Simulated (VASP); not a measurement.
Write the native input for VASP 6.6.1 that does the following.

```yaml
Task: single point
Functional: PBE
Dispersion: D3(BJ)
Potentials_or_basis: VASP PAW PBE potentials, release 64 (C)
Cutoff: 520 eV
k_mesh: 15 × 15 × 1
Occupations: gaussian, width 0.1 eV
Spin: no spin polarisation
Dipole_correction: yes
Further_INCAR_settings: ALGO = Normal; EDIFF = 1e-06; NBANDS = 16
```

The structure of C lies in POSCAR:

```
C
1.0
    2.4657189577      0.0000000000      0.0000000000
   -1.2328594788      2.1353752560      0.0000000000
    0.0000000000      0.0000000000     17.5000000000
C
4
Direct
    0.3333333333      0.6666666667      0.2571428571
    0.6666666667      0.3333333333      0.2571428571
    0.3333333333      0.6666666667      0.4462857143
    0.0000000000      1.0000000000      0.4462857143
```

These files were run (other wordings do the same):

INCAR

```
SYSTEM = C
  PREC = Accurate
  ENCUT = 520
  EDIFF = 1E-6
  ISMEAR = 0
  SIGMA = 0.1
  LREAL = .False.
  LASPH = .True.
  NELM = 60
  ALGO = Normal
  ISIF = 2
  LWAVE = .False.
  LCHARG = .False.
  LDIPOL = .True.
  IDIPOL = 3
  DIPOL = 0.5 0.5 0.352
  GGA = PE
  IVDW = 12
  NBANDS = 16
```

KPOINTS

```
Automatic mesh
0
Gamma
  15 15 1
  0 0 0
```

Potentials or basis: VASP PAW PBE potentials, release 64 (C).

Command:

```console
$ cat potpaw_PBE.64/C/POTCAR > POTCAR
$ mpirun -np 1 vasp_std > vasp.out
```

Results of the run:

```yaml
Largest_force: 0.027 eV/Å
Band_gap_on_the_k_mesh: zero (filled and empty bands touch)
Dispersion_energy_per_atom: -0.121 eV
```

It took 30 s on 1 thread of Intel(R) Xeon(R) Platinum 8375C CPU @ 2.90GHz (Ice Lake) (shared host), peak memory 0.21 GiB.
